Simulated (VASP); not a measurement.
# PbS (Fm-3m) in VASP: further runs, part 2 of 2

VASP 6.6.1.

**3. Single point, B3LYP**

This run uses another cell than the first one, of 27.65 Å³/atom.

Input file POSCAR:

```
PbS
1.0
    0.0000000000      3.0239167281      3.0239167281
    3.0239167281      0.0000000000      3.0239167281
    3.0239167281      3.0239167281      0.0000000000
Pb S
1 1
Direct
    0.0000000000      0.0000000000      0.0000000000
    0.5000000000      0.5000000000      0.5000000000
```

Input file INCAR.step1:

```
SYSTEM = PbS
PREC = Accurate
ENCUT = 520
EDIFF = 1E-5
ISMEAR = -1
SIGMA = 0.05
LREAL = .False.
LASPH = .True.
NELM = 60
ALGO = Normal
ISIF = 2
LWAVE = .True.
LCHARG = .False.
NBANDS = 17
GGA = PE
```

Input file INCAR.step2:

```
SYSTEM = PbS
PREC = Accurate
ENCUT = 520
EDIFF = 1E-7
ISMEAR = -1
SIGMA = 0.05
LREAL = .False.
LASPH = .True.
NELM = 60
ALGO = Normal
ISIF = 2
LWAVE = .False.
LCHARG = .False.
GGA = B3
LHFCALC = .True.
AEXX = 0.2
AGGAX = 0.72
AGGAC = 0.81
ALDAC = 0.19
PRECFOCK = Normal
NBANDS = 17
ISTART = 1
```

Input file KPOINTS:

```
regular mesh
0
Gamma
  4 4 4
  0 0 0
```

Potentials or basis: VASP PAW PBE potentials, release 64 (Pb_d, S).

Command:

```sh
$ cat potpaw_PBE.64/Pb_d/POTCAR potpaw_PBE.64/S/POTCAR > POTCAR
$ cp INCAR.step1 INCAR
$ mpirun -np 1 vasp_std > vasp.out
$ cp INCAR.step2 INCAR
$ mpirun -np 1 vasp_std > vasp.out
```

OUTCAR:

```text
SYSTEM = PbS
   PREC = Accurate
   ENCUT = 520
   EDIFF = 1E-7
   ISMEAR = -1
   LREAL = .False.
   LASPH = .True.
   NELM = 60
   ISIF = 2
   GGA = B3
   LHFCALC = .True.
   AEXX = 0.2
   PRECFOCK = Normal
   ISTART = 1

 ion  position               nearest neighbor table
   1  0.000  0.000  0.000-   2 3.02   2 3.02   2 3.02   2 3.02   2 3.02   2 3.02
   2  0.500  0.500  0.500-   1 3.02   1 3.02   1 3.02   1 3.02   1 3.02   1 3.02

  LATTYP: Found a face centered cubic cell.
 ALAT       =     6.0478334562

  Lattice vectors:

 A1 = (   0.0000000000,   3.0239167281,   3.0239167281)
 A2 = (   3.0239167281,   0.0000000000,   3.0239167281)
 A3 = (   3.0239167281,   3.0239167281,   0.0000000000)

Analysis of symmetry for initial positions (statically):
=====================================================================
 Subroutine PRICEL returns:
 Original cell was already a primitive cell.

 Routine SETGRP: Setting up the symmetry group for a
 face centered cubic supercell.

 Subroutine GETGRP returns: Found 48 space group operations
 (whereof 48 operations were pure point group operations)
 out of a pool of 48 trial point group operations.

The static configuration has the point symmetry O_h .

Analysis of symmetry for dynamics (positions and initial velocities):
=====================================================================
 Subroutine PRICEL returns:
 Original cell was already a primitive cell.

 Routine SETGRP: Setting up the symmetry group for a
 face centered cubic supercell.

 Subroutine GETGRP returns: Found 48 space group operations
 (whereof 48 operations were pure point group operations)
 out of a pool of 48 trial point group operations.

[... 102 lines left out ...]
     AMIX     =   0.40;   BMIX     =  1.00
     AMIX_MAG =   1.60;   BMIX_MAG =  1.00
  volume/ion in A,a.u.               =      27.65       186.60
  Fermi-wavevector in a.u.,A,eV,Ry     =   1.166375  2.204130 18.509794  1.360431
  Thomas-Fermi vector in A             =   2.302889
   LORBIT       =      0    0 simple, 1 ext, 2 COOP (PROOUT), +10 PAW based schemes
   GGA     = B3    functional components
   LHFCALC =     T    Hartree Fock is set to
   PRECFOCK=normal    Normal, Fast or Accurate (Low or Medium for compatibility)
   ENCUT4O =  -1.0   cutoff for four orbital integrals eV
   NKREDX  =     1    reduce k-point grid by
   NKREDY  =     1    reduce k-point grid by
   NKREDZ  =     1    reduce k-point grid by
   AEXX    =    0.2000 exact exchange contribution
   HFSCREEN=    0.0000 screening length (either q_TF or 0.3 A-1)
   HFSCREENC=   0.0000 screening length for correlation (either q_TF or 0.3 A-1)
   ENCUTFOCK=  -1.0 apply spherical cutoff to Coloumb kernel
   IVDW    =     0    specifies the selected vdW correction
   LEPSILON=     F    determine dielectric tensor
   LRPA    =     F    only Hartree local field effects (RPA)
 non-spin polarized calculation
  energy-cutoff  :      520.00
  volume of cell :       55.30
 maximum number of plane-waves:      1524
  NGX = 24; NGY = 24; NGZ = 24

 number of electron      20.0000006 magnetization

 Free energy of the ion-electron system (eV)
  ---------------------------------------------------
  ext. energy  EPLUGINS =         0.00000000
  ---------------------------------------------------
  free energy    TOTEN  =       -10.02876377 eV

  energy without entropy =      -10.02876374  energy(sigma->0) =      -10.02876376

 E-fermi :   5.4794     XC(G=0):  -7.4900

 val. band max:        4.6895265457   @ k =   0.5000   0.0000   0.0000
 cond. band min:       6.2691508345   @ k =   0.5000   0.0000   0.0000
 fundamental gap:      1.5796242888
 Fermi energy:         5.4793822363

 k-point     1 :       0.0000    0.0000    0.0000
  band No.  band energies     occupation
      1     -13.4497      2.00000
      2     -13.4497      2.00000
      3     -13.4497      2.00000
      4     -13.4450      2.00000
      5     -13.4450      2.00000
      6      -9.5590      2.00000
[... 137 lines left out ...]
      4     -13.4366      2.00000
      5     -13.4020      2.00000
      6      -7.9882      2.00000
[... 9 lines left out ...]
     16      18.1234      0.00000
     17      18.6408      0.00000

------------------------ aborting loop because EDIFF is reached ----------------------------------------

  FORCE on cell =-STRESS in cart. coord.  units (eV):
  Direction    XX          YY          ZZ          XY          YZ          ZX
  --------------------------------------------------------------------------------------
  -------------------------------------------------------------------------------------
  Total        0.2830346      0.2830346      0.2830346     -0.0000000      0.0000000     -0.0000000
  in kB        8.1999398      8.1999398      8.1999398     -0.0000000      0.0000000     -0.0000000
  external PRESSURE =       8.1999398 kB  Pullay stress =       0.0000000 kB

 VOLUME and BASIS-vectors are now :
 -----------------------------------------------------------------------------
  energy-cutoff  :      520.00
  volume of cell :       55.30
      direct lattice vectors                 reciprocal lattice vectors
     0.000000000  3.023916728  3.023916728    -0.165348469  0.165348469  0.165348469
     3.023916728  0.000000000  3.023916728     0.165348469 -0.165348469  0.165348469
     3.023916728  3.023916728  0.000000000     0.165348469  0.165348469 -0.165348469

 POSITION                                       TOTAL-FORCE (eV/Angst)
 -----------------------------------------------------------------------------------
      0.00000      0.00000      0.00000         0.000000      0.000000     -0.000000
      3.02392      3.02392      3.02392         0.000000     -0.000000      0.000000
 -----------------------------------------------------------------------------------
    total drift:                                0.000000      0.000000      0.000000

  FREE ENERGIE OF THE ION-ELECTRON SYSTEM (eV)
  ---------------------------------------------------
  free  energy   TOTEN  =       -10.0287637700 eV

  energy  without entropy=      -10.0287637410  energy(sigma->0) =      -10.02876376
```

OUTCAR.step1:

```text
SYSTEM = PbS
   PREC = Accurate
   ENCUT = 520
   EDIFF = 1E-5
   ISMEAR = -1
   LREAL = .False.
[... 362 lines left out ...]
      0.00000      0.00000      0.00000         0.000000      0.000000      0.000000
      3.02392      3.02392      3.02392         0.000000      0.000000      0.000000
 -----------------------------------------------------------------------------------
    total drift:                                0.000000     -0.000000     -0.000000

  FREE ENERGIE OF THE ION-ELECTRON SYSTEM (eV)
  ---------------------------------------------------
  free  energy   TOTEN  =        -8.7542579233 eV

  energy  without entropy=       -8.7539523793  energy(sigma->0) =       -8.75410515
```

Wall time 11 min (1 thread of Intel Xeon Platinum 8375C at 2.90GHz (Ice Lake), shared host); peak memory 0.19 GiB.

What came out:

```
Free energy            : -10.0288 eV
Pressure               : 0.8 GPa
Band gap on the k mesh : 1.58 eV
```

Caveat: the k points lie up to 0.45 Å⁻¹ apart; the PAW data sets were made with another functional, which shifts forces and pressure a little; spin-orbit coupling is left out, which moves the levels of the heavy elements.

**4. Single point, PBE0**

This run uses another cell than the first one, of 24.52 Å³/atom.

Input file POSCAR:

```
PbS
1.0
    0.0000000000      2.9052075019      2.9052075019
    2.9052075019      0.0000000000      2.9052075019
    2.9052075019      2.9052075019      0.0000000000
Pb S
1 1
Direct
    0.0000000000      0.0000000000      0.0000000000
    0.5000000000      0.5000000000      0.5000000000
```

Input file INCAR.step1:

```
SYSTEM = PbS
ALGO     = Normal         ! electronic algorithm
EDIFF    = 1E-5           ! SCF threshold, eV
ENCUT    = 520            ! plane-wave cutoff, eV
GGA      = PE             ! functional
ISIF     = 2              ! what is computed and relaxed
ISMEAR   = -1             ! smearing method
LASPH    = .TRUE.         ! aspherical terms in the spheres
LCHARG   = .FALSE.        ! write CHGCAR
LREAL    = .FALSE.        ! projectors in reciprocal space
LWAVE    = .TRUE.         ! write WAVECAR
NBANDS   = 17             ! bands
NELM     = 80             ! most SCF steps
PREC     = Accurate       ! precision mode
SIGMA    = 0.05           ! smearing width, eV
```

Input file INCAR.step2:

```
SYSTEM = PbS
AEXX     = 0.25           ! exact-exchange fraction
ALGO     = Normal         ! electronic algorithm
EDIFF    = 1E-6           ! SCF threshold, eV
ENCUT    = 520            ! plane-wave cutoff, eV
GGA      = PE             ! functional
ISIF     = 2              ! what is computed and relaxed
ISMEAR   = -1             ! smearing method
ISTART   = 1            
LASPH    = .TRUE.         ! aspherical terms in the spheres
LCHARG   = .FALSE.        ! write CHGCAR
LHFCALC  = .TRUE.         ! exact exchange
LREAL    = .FALSE.        ! projectors in reciprocal space
LWAVE    = .FALSE.        ! write WAVECAR
NBANDS   = 17             ! bands
NELM     = 80             ! most SCF steps
PREC     = Accurate       ! precision mode
PRECFOCK = Normal       
SIGMA    = 0.05           ! smearing width, eV
```

Input file KPOINTS:

```
k-points
0
G
  4 4 4
  0 0 0
```

Command:

```sh
$ cat potpaw_PBE.64/Pb_d/POTCAR potpaw_PBE.64/S/POTCAR > POTCAR
$ cp INCAR.step1 INCAR
$ mpirun -np 1 vasp_std > vasp.out
$ cp INCAR.step2 INCAR
$ mpirun -np 1 vasp_std > vasp.out
```

Wall time 13 min (1 thread of Intel Xeon Platinum 8259CL at 2.50GHz (Skylake/Cascade Lake), shared host); peak memory 0.18 GiB.

Results (log left out):

```
Free energy            : -11.3917 eV
Pressure               : 5.4 GPa
Band gap on the k mesh : 1.19 eV
```

Levels at points of the mesh, in eV from the valence-band top:
| k point | band 7 | band 8 | band 9 | band 10 | band 11 | band 12 | band 13 | band 14 |
| --- | --- | --- | --- | --- | --- | --- | --- | --- |
| (0.00, 0.00, 0.00) | -6.45 | -3.05 | -3.05 | -3.05 | 6.86 | 6.86 | 6.86 | 7.87 |
| (0.50, 0.00, 0.00) | -10.30 | -2.58 | -2.58 | 0.00 | 1.19 | 2.90 | 2.90 | 10.14 |
| (0.50, 0.50, 0.00) | -8.00 | -6.66 | -4.56 | -4.56 | 4.65 | 7.33 | 7.46 | 7.46 |

Caveat: the k points lie up to 0.47 Å⁻¹ apart; the PAW data sets were made with another functional, which shifts forces and pressure a little; spin-orbit coupling is left out, which moves the levels of the heavy elements. A k mesh can miss the band edges.

**5. Overview**

| level | cell | share of exact exchange | gap on the mesh (eV) | pressure (GPa) |
| --- | --- | --- | --- | --- |
| B3LYP | a = 4.249 Å, angles 60.0°, 2 atoms | 0.2 | 1.52 | 1.9 |
| B3LYP | a = 4.276 Å, angles 60.0°, 2 atoms | 0.2 | 1.58 | 0.8 |
| PBE0 | a = 4.109 Å, angles 60.0°, 2 atoms | 0.25 | 1.19 | 5.4 |

Alike in all rows: task single point; potentials or basis VASP PAW PBE potentials, release 64 (Pb_d, S); no spin polarisation; k mesh 4 × 4 × 4; cutoff (eV) 520; smearing fermi-dirac 0.05 eV.

Caveats: all runs use coarse meshes; the PAW data sets were made with another functional, which shifts forces and pressure a little; spin-orbit coupling is left out, which moves the levels of the heavy elements.

Absolute energies hang on the potentials; compare differences alone.
